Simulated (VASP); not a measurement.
# Al (I4/mmm) in VASP: single point with PBE

Aim: the single point of Al with PBE.

Program: VASP 6.6.1. These are calculated values, not measurements. Logs are shortened: lines on timing, memory, paths and dates and some standing lists are left out, and cuts for length are marked.

## Step 1: The cell of the first run

It takes space group I4/mmm (No. 139, tetragonal). The conventional cell has a = 3.523 Å, b = 3.523 Å, c = 5.547 Å, α = 90.00°, β = 90.00°, γ = 90.00°. Within 3.2 Å of Al (site symmetry 4mm) lie 6 Al at 2.37 to 3.18 Å.

The cell was generated, and may not be a known phase.

## Step 2: Single point, PBE

Input file INCAR:

```
  PREC = Accurate
  ENCUT = 500
  EDIFF = 1E-6
  ISMEAR = 0
  SIGMA = 0.1
  LREAL = F
  LASPH = T
  NELM = 120
  ALGO = Normal
  ISIF = 2
  LWAVE = F
  LCHARG = F
  GGA = PE
  NBANDS = 10
  GGA_COMPAT = F
```

Input file KPOINTS:

```
Automatic mesh
0
Gamma
  8 8 8
```

Input file POSCAR:

```
Al
1.0
   -1.7613103400      1.7613103400      2.7736662000
    1.7613103400     -1.7613103400      2.7736662000
    1.7613103400      1.7613103400     -2.7736662000
Al
2
Direct
    0.7865000100      0.7865000100      0.0000000000
    0.2134999900      0.2134999900      0.0000000000
```

Potentials or basis: VASP PAW PBE potentials, release 64 (Al).

Run with:

```console
cat potpaw_PBE.64/Al/POTCAR > POTCAR
mpirun -np 1 vasp_std > vasp.out
```

OUTCAR:

```text
PREC = Accurate
   ENCUT = 500
   EDIFF = 1E-6
   ISMEAR = 0
   LREAL = F
   LASPH = T
   NELM = 120
   ISIF = 2
   GGA = PE

 ion  position               nearest neighbor table
   1  0.787  0.787  0.000-   2 2.37   2 2.52   2 2.52   2 2.52   2 2.52   2 3.18
   2  0.213  0.213  0.000-   1 2.37   1 2.52   1 2.52   1 2.52   1 2.52   1 3.18

  LATTYP: Found a body centered tetragonal cell.
 ALAT       =     3.5226206800
 C/A-ratio  =     1.5747742672

  Lattice vectors:

 A1 = (  -1.7613103400,   1.7613103400,   2.7736662000)
 A2 = (   1.7613103400,  -1.7613103400,   2.7736662000)
 A3 = (   1.7613103400,   1.7613103400,  -2.7736662000)

Analysis of symmetry for initial positions (statically):
=====================================================================
 Subroutine PRICEL returns:
 Original cell was already a primitive cell.

 Routine SETGRP: Setting up the symmetry group for a
 body centered tetragonal supercell.

 Subroutine GETGRP returns: Found 16 space group operations
 (whereof 16 operations were pure point group operations)
 out of a pool of 16 trial point group operations.

The static configuration has the point symmetry D_4h.

Analysis of symmetry for dynamics (positions and initial velocities):
=====================================================================
 Subroutine PRICEL returns:
 Original cell was already a primitive cell.

 Routine SETGRP: Setting up the symmetry group for a
 body centered tetragonal supercell.

 Subroutine GETGRP returns: Found 16 space group operations
 (whereof 16 operations were pure point group operations)
 out of a pool of 16 trial point group operations.

The dynamic configuration has the point symmetry D_4h.

 Subroutine INISYM returns: Found 16 space group operations
 (whereof 16 operations are pure point group operations),
 and found     1 'primitive' translations

----------------------------------------------------------------------------------------

                                     Primitive cell

  volume of cell :      34.4180

  direct lattice vectors                    reciprocal lattice vectors
    -1.761310340  1.761310340  2.773666200     0.000000000  0.283879558  0.180266825
     1.761310340 -1.761310340  2.773666200     0.283879558  0.000000000  0.180266825
[... 89 lines left out ...]
   IBRION =     -1    ionic relax: 0-MD 1-quasi-New 2-CG
   NFREE  =      0    steps in history (QN), initial steepest desc. (CG)
   ISIF   =      2    stress and relaxation
   ISYM   =      2    0-nonsym 1-usesym 2-fastsym
   POTIM  = 0.5000    time-step for ionic-motion
   TEBEG  =    0.0;   TEEND  =   0.0 temperature during run
   PSTRESS=    0.0 pullay stress
   NELECT =       6.0000    total number of electrons
   NUPDOWN=      -1.0000    fix difference up-down
   EMIN   =  10.00;   EMAX   =-10.00  energy-range for DOS
   EFERMI =   0.00;   METHOD = LEGACY
   ISMEAR =     0;   SIGMA  =   0.10  broadening in eV -4-tet -1-fermi 0-gaus
   EFERMI_NEDOS =   21; number of points for ismear=-14 and -15
   IALGO  =     38    algorithm
   IMIX   =      4    mixing-type and parameters
     AMIX     =   0.40;   BMIX     =  1.00
     AMIX_MAG =   1.60;   BMIX_MAG =  1.00
  volume/ion in A,a.u.               =      17.21       116.13
  Fermi-wavevector in a.u.,A,eV,Ry     =   0.914527  1.728206 11.379367  0.836360
  Thomas-Fermi vector in A             =   2.039164
   LORBIT       =      0    0 simple, 1 ext, 2 COOP (PROOUT), +10 PAW based schemes
   GGA     = PE    functional components
   LHFCALC =     F    Hartree Fock is set to
   AEXX    =    0.0000 exact exchange contribution
   IVDW    =     0    specifies the selected vdW correction
   LEPSILON=     F    determine dielectric tensor
   LRPA    =     F    only Hartree local field effects (RPA)
 non-spin polarized calculation
 Gauss-broadening in eV      SIGMA  =   0.10
  energy-cutoff  :      500.00
  volume of cell :       34.42
 maximum number of plane-waves:       898
   NGX = 13   NGY = 13   NGZ = 13

 number of electron       6.0000000 magnetization

 Free energy of the ion-electron system (eV)
  ---------------------------------------------------
  ext. energy  EPLUGINS =         0.00000000
  ---------------------------------------------------
  free energy    TOTEN  =        -6.15807014 eV

  energy without entropy =       -6.15300334  energy(sigma->0) =       -6.15553674

 E-fermi :   7.1615     XC(G=0):  -9.9582

 val. band max:        7.1352748735   @ k =   0.5000   0.5000   0.5000
 cond. band min:       7.1675114248   @ k =  -0.2500   0.5000   0.1250
 fundamental gap:      0.0322365512
 Fermi energy:         7.1615423911

 k-point     1 :       0.0000    0.0000    0.0000
  band No.  band energies     occupation
      1      -3.4285      2.00000
      2      10.2668      0.00000
      3      10.2668      0.00000
      4      10.6526      0.00000
      5      12.2150      0.00000
      6      12.9007      0.00000
      7      12.9007      0.00000
      8      14.2359      0.00000
      9      15.4709      0.00000
     10      16.5049      0.00000
[... 287 lines left out ...]
 k-point    24 :       0.3750    0.1250    0.1250
  band No.  band energies     occupation
      1       1.0976      2.00000
      2       1.6283      2.00000
      3       6.5241      2.00000
      4       7.1913      0.67390
      5       9.9256      0.00000
      6      11.3180      0.00000
      7      15.4808      0.00000
      8      16.2720      0.00000
      9      18.2432      0.00000
     10      19.4378      0.00000

 [... further k-points ...]

------------------------ aborting loop because EDIFF is reached ----------------------------------------

  FORCE on cell =-STRESS in cart. coord.  units (eV):
  Direction    XX          YY          ZZ          XY          YZ          ZX
  --------------------------------------------------------------------------------------
  -------------------------------------------------------------------------------------
  Total        3.8833803      3.8833803      3.7431560      0.0000000     -0.0000000      0.0000000
  in kB      180.7734118    180.7734118    174.2458945      0.0000000     -0.0000000      0.0000000
  external PRESSURE =     178.5975727 kB  Pullay stress =       0.0000000 kB

 VOLUME and BASIS-vectors are now :
 -----------------------------------------------------------------------------
  energy-cutoff  :      500.00
  volume of cell :       34.42
      direct lattice vectors                 reciprocal lattice vectors
    -1.761310340  1.761310340  2.773666200     0.000000000  0.283879558  0.180266825
     1.761310340 -1.761310340  2.773666200     0.283879558  0.000000000  0.180266825
     1.761310340  1.761310340 -2.773666200     0.283879558  0.283879558  0.000000000

 POSITION                                       TOTAL-FORCE (eV/Angst)
 -----------------------------------------------------------------------------------
      0.00000      0.00000      4.36298        -0.000000     -0.000000     -1.487607
      0.00000      0.00000      1.18436         0.000000      0.000000      1.487607
 -----------------------------------------------------------------------------------
    total drift:                               -0.000000      0.000000     -0.000000

  FREE ENERGIE OF THE ION-ELECTRON SYSTEM (eV)
  ---------------------------------------------------
  free  energy   TOTEN  =        -6.1580701366 eV

  energy  without entropy=       -6.1530033393  energy(sigma->0) =       -6.15553674
```

It took 11 s on 1 thread of Intel Xeon 8481C, shared host; peak memory 0.15 GiB.

What came out:

| Item | Value |
| --- | --- |
| Free energy | -6.1581 eV |
| Pressure | 17.9 GPa |
| Largest force | 1.488 eV/Å |
| Band gap on the k mesh | zero (bands 3 and 4 overlap by 6.34 eV) |

Forces on the atoms (eV/Å):
```
Al   0.000  0.000 -1.488
Al   0.000  0.000  1.488
```

Stress tensor (GPa, compression positive):
```
18.08  0.00  0.00
 0.00 18.08  0.00
 0.00  0.00 17.42
```

Levels at points of the mesh, in eV from the Fermi level:
```tsv
k point	band 1	band 2	band 3	band 4	band 5	band 6	band 7
(0.00, 0.00, 0.00)	-10.59	3.11	3.11	3.49	5.05	5.74	5.74
(0.50, 0.00, 0.00)	-6.77	-6.25	1.44	3.20	3.32	3.82	6.52
(0.50, 0.50, 0.00)	-5.02	-4.63	-1.40	-0.33	-0.31	1.51	11.29
(0.50, 0.50, 0.50)	-6.57	-5.22	-0.03	-0.03	1.74	2.08	11.51
```

Caveat: the cell stands under pressure; forces of over 1 eV/Å act on the atoms, so gaps and moduli don't describe the material at rest.

The gap in the log of VASP goes by the Fermi energy; the results here count the filled bands.